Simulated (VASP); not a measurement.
# WSe2 in VASP: single point with PBEsol

Aim: the single point of WSe2 with PBEsol.

Program: VASP 6.6.1. These are calculated values, not measurements. Logs are shortened: lines on timing, memory, paths and dates and some standing lists are left out, and cuts for length are marked.

**1. The cell of the first run**

The cell holds a slab with vacuum, 3 atoms: a = 3.274 Å, b = 3.274 Å, c = 26.560 Å, α = 90.00°, β = 90.00°, γ = 120.00°.

**2. Single point, PBEsol**

INCAR

```
PREC = Accurate ; ENCUT = 400
EDIFF = 1E-6 ; ISMEAR = 0
SIGMA = 0.04 ; LREAL = F
LASPH = T ; NELM = 120
ALGO = Normal ; ISIF = 2
LWAVE = F ; LCHARG = F
LDIPOL = T ; IDIPOL = 3
DIPOL = 0.5 0.5 0.354 ; GGA = PS
NBANDS = 20 ; GGA_COMPAT = F
NELMDL = -8
```

KPOINTS

```
Automatic mesh
0
Gamma
  12 12 1
```

POSCAR

```
WSe2
1.0
    3.2744016759      0.0000000000      0.0000000000
   -1.6372008380      2.8357150335      0.0000000000
    0.0000000000      0.0000000000     26.5600000000
Se W
2 1
Direct
    0.6666666667      0.3333333333      0.2909619629
    0.6666666667      0.3333333333      0.4167958281
    0.3333333333      0.6666666667      0.3538839365
```

Potentials or basis: VASP PAW PBE potentials, release 64 (Se, W_sv).

Started as:

```
$ cat potpaw_PBE.64/Se/POTCAR potpaw_PBE.64/W_sv/POTCAR > POTCAR
$ mpirun -np 1 vasp_std > vasp.out
```

OUTCAR:

```text
PREC = Accurate
   ENCUT = 400
   EDIFF = 1E-6
   ISMEAR = 0
   LREAL = F
   LASPH = T
   NELM = 120
   ISIF = 2
   GGA = PS
   NELMDL = -8

 ion  position               nearest neighbor table
   1  0.667  0.333  0.291-   3 2.52   3 2.52   3 2.52
   2  0.667  0.333  0.417-   3 2.52   3 2.52   3 2.52
   3  0.333  0.667  0.354-   2 2.52   2 2.52   2 2.52   1 2.52   1 2.52   1 2.52

  LATTYP: Found a hexagonal cell.
 ALAT       =     3.2744016759
 C/A-ratio  =     8.1114055723

  Lattice vectors:

 A1 = (   3.2744016759,   0.0000000000,   0.0000000000)
 A2 = (  -1.6372008380,   2.8357150335,   0.0000000000)
 A3 = (   0.0000000000,   0.0000000000,  26.5600000000)

Analysis of symmetry for initial positions (statically):
=====================================================================
 Subroutine PRICEL returns:
 Original cell was already a primitive cell.

 Routine SETGRP: Setting up the symmetry group for a
 hexagonal supercell.

 Subroutine GETGRP returns: Found  6 space group operations
 (whereof  6 operations were pure point group operations)
 out of a pool of 24 trial point group operations.

The static configuration has the point symmetry C_3v.

Analysis of symmetry for dynamics (positions and initial velocities):
=====================================================================
 Subroutine PRICEL returns:
 Original cell was already a primitive cell.

 Routine SETGRP: Setting up the symmetry group for a
 hexagonal supercell.

 Subroutine GETGRP returns: Found  6 space group operations
 (whereof  6 operations were pure point group operations)
 out of a pool of 24 trial point group operations.

The dynamic configuration has the point symmetry C_3v.

 Subroutine INISYM returns: Found  6 space group operations
 (whereof  6 operations are pure point group operations),
 and found     1 'primitive' translations

----------------------------------------------------------------------------------------

                                     Primitive cell

  volume of cell :     246.6168

  direct lattice vectors                    reciprocal lattice vectors
     3.274401676  0.000000000  0.000000000     0.305399306  0.176322372  0.000000000
    -1.637200838  2.835715034  0.000000000     0.000000000  0.352644743  0.000000000
     0.000000000  0.000000000 26.560000000     0.000000000  0.000000000  0.037650602

[... 82 lines left out ...]
   NSW    =      0    number of steps for IOM
   IBRION =     -1    ionic relax: 0-MD 1-quasi-New 2-CG
   NFREE  =      0    steps in history (QN), initial steepest desc. (CG)
   ISIF   =      2    stress and relaxation
   ISYM   =      2    0-nonsym 1-usesym 2-fastsym
   POTIM  = 0.5000    time-step for ionic-motion
   TEBEG  =    0.0;   TEEND  =   0.0 temperature during run
   PSTRESS=    0.0 pullay stress
   NELECT =      26.0000    total number of electrons
   NUPDOWN=      -1.0000    fix difference up-down
   EMIN   =  10.00;   EMAX   =-10.00  energy-range for DOS
   EFERMI =   0.00;   METHOD = LEGACY
   ISMEAR =     0;   SIGMA  =   0.04  broadening in eV -4-tet -1-fermi 0-gaus
   EFERMI_NEDOS =   21; number of points for ismear=-14 and -15
   IALGO  =     38    algorithm
   IMIX   =      4    mixing-type and parameters
     AMIX     =   0.40;   BMIX     =  1.00
     AMIX_MAG =   1.60;   BMIX_MAG =  1.00
  volume/ion in A,a.u.               =      82.21       554.75
  Fermi-wavevector in a.u.,A,eV,Ry     =   0.773378  1.461472  8.137826  0.598113
  Thomas-Fermi vector in A             =   1.875209
   LORBIT       =      0    0 simple, 1 ext, 2 COOP (PROOUT), +10 PAW based schemes
   GGA     = PS    functional components
   LHFCALC =     F    Hartree Fock is set to
   AEXX    =    0.0000 exact exchange contribution
   IVDW    =     0    specifies the selected vdW correction
   LEPSILON=     F    determine dielectric tensor
   LRPA    =     F    only Hartree local field effects (RPA)
 non-spin polarized calculation
 Gauss-broadening in eV      SIGMA  =   0.04
  energy-cutoff  :      400.00
  volume of cell :      246.62
 maximum number of plane-waves:      4539
 NGX is ok and might be reduce to    24
   NGX = 11   NGY = 11   NGZ = 87

 dipolmoment           0.000000      0.000000     -0.000023 electrons x Angstroem

 number of electron      25.9999999 magnetization

 dipolmoment           0.000000      0.000000      0.000014 electrons x Angstroem

 Free energy of the ion-electron system (eV)
  ---------------------------------------------------
  ext. energy  EPLUGINS =         0.00000000
  ---------------------------------------------------
  free energy    TOTEN  =       -23.23413082 eV

  energy without entropy =      -23.23413082  energy(sigma->0) =      -23.23413082

 E-fermi :  -2.2489     XC(G=0):  -3.0533

 val. band max:       -2.4413794496   @ k =   0.3333   0.3333   0.0000
 cond. band min:      -0.7695738403   @ k =   0.3333   0.3333   0.0000
 fundamental gap:      1.6718056093
 Fermi energy:        -2.2488588178

 k-point     1 :       0.0000    0.0000    0.0000
  band No.  band energies     occupation
      1     -76.3903      2.00000
      2     -40.6523      2.00000
      3     -40.5059      2.00000
      4     -40.5059      2.00000
      5     -17.3306      2.00000
      6     -16.0271      2.00000
[... 426 lines left out ...]
     19       4.0762      0.00000
     20       6.2723      0.00000

------------------------ aborting loop because EDIFF is reached ----------------------------------------

 vacuum level on the upper side and lower side of the slab       (xc-potential included)        -0.008        -0.008

  FORCE on cell =-STRESS in cart. coord.  units (eV):
  Direction    XX          YY          ZZ          XY          YZ          ZX
  --------------------------------------------------------------------------------------
  -------------------------------------------------------------------------------------
  Total        0.0114594      0.0114594      0.1808293     -0.0000000      0.0000000     -0.0000000
  in kB        0.0744476      0.0744476      1.1747807     -0.0000000      0.0000000     -0.0000000
  external PRESSURE =       0.4412253 kB  Pullay stress =       0.0000000 kB

 VOLUME and BASIS-vectors are now :
 -----------------------------------------------------------------------------
  energy-cutoff  :      400.00
  volume of cell :      246.62
      direct lattice vectors                 reciprocal lattice vectors
     3.274401676  0.000000000  0.000000000     0.305399306  0.176322372  0.000000000
    -1.637200838  2.835715034  0.000000000     0.000000000  0.352644743  0.000000000
     0.000000000  0.000000000 26.560000000     0.000000000  0.000000000  0.037650602

 POSITION                                       TOTAL-FORCE (eV/Angst)
 -----------------------------------------------------------------------------------
      1.63720      0.94524      7.72795         0.000000     -0.000000     -0.060324
      1.63720      0.94524     11.07010         0.000000      0.000000      0.064335
     -0.00000      1.89048      9.39916         0.000000     -0.000000     -0.004011
 -----------------------------------------------------------------------------------
    total drift:                                0.000000     -0.000000      0.000173

  FREE ENERGIE OF THE ION-ELECTRON SYSTEM (eV)
  ---------------------------------------------------
  free  energy   TOTEN  =       -23.2341308168 eV

  energy  without entropy=      -23.2341308168  energy(sigma->0) =      -23.23413082

 vacuum level on the upper side and lower side of the slab         2.698         2.697
```

OSZICAR:

```text
N       E                     dE             d eps       ncg     rms          rms(c)
DAV:   1     0.156376068347E+03    0.15638E+03   -0.11750E+04   912   0.814E+02
DAV:   2    -0.997921414230E+01   -0.16636E+03   -0.16195E+03  1044   0.203E+02
DAV:   3    -0.240382761980E+02   -0.14059E+02   -0.13995E+02  1076   0.592E+01
[... 17 lines left out ...]
DAV:  21    -0.232341103145E+02   -0.20882E-04   -0.76578E-07   804   0.245E-03    0.121E-03
DAV:  22    -0.232341238142E+02   -0.13500E-04   -0.41795E-07   724   0.166E-03    0.935E-04
DAV:  23    -0.232341281493E+02   -0.43351E-05   -0.99019E-08   724   0.760E-04    0.347E-04
DAV:  24    -0.232341304132E+02   -0.22639E-05   -0.65874E-08   680   0.536E-04    0.155E-04
DAV:  25    -0.232341308168E+02   -0.40359E-06   -0.52237E-09   572   0.222E-04
   1 F= -.23234131E+02 E0= -.23234131E+02  d E =-.272689E-13
```

It took 2.4 min on 1 thread of Intel Xeon 8481C, shared host; peak memory 0.33 GiB.

What came out:

```
Free energy            : -23.2341 eV
Largest force          : 0.064 eV/Å
Band gap on the k mesh : 1.67 eV
```

Forces in eV/Å, atoms in the order of the input:
```
Se   0.000  0.000 -0.060
Se   0.000  0.000  0.064
W    0.000  0.000 -0.004
```

Levels at points of the mesh, in eV from the valence-band top:
| k point | band 9 | band 10 | band 11 | band 12 | band 13 | band 14 | band 15 | band 16 | band 17 | band 18 |
| --- | --- | --- | --- | --- | --- | --- | --- | --- | --- | --- |
| (0.00, 0.00, 0.00) | -2.35 | -2.23 | -1.19 | -1.19 | -0.40 | 3.05 | 3.05 | 3.25 | 3.25 | 4.40 |
| (0.50, 0.00, 0.00) | -4.24 | -3.01 | -2.17 | -1.02 | -0.86 | 2.51 | 2.85 | 3.76 | 4.44 | 4.53 |

Caveat: the PAW data sets were made with another functional, which shifts forces and pressure a little; spin-orbit coupling is left out, which moves the levels of the heavy elements.
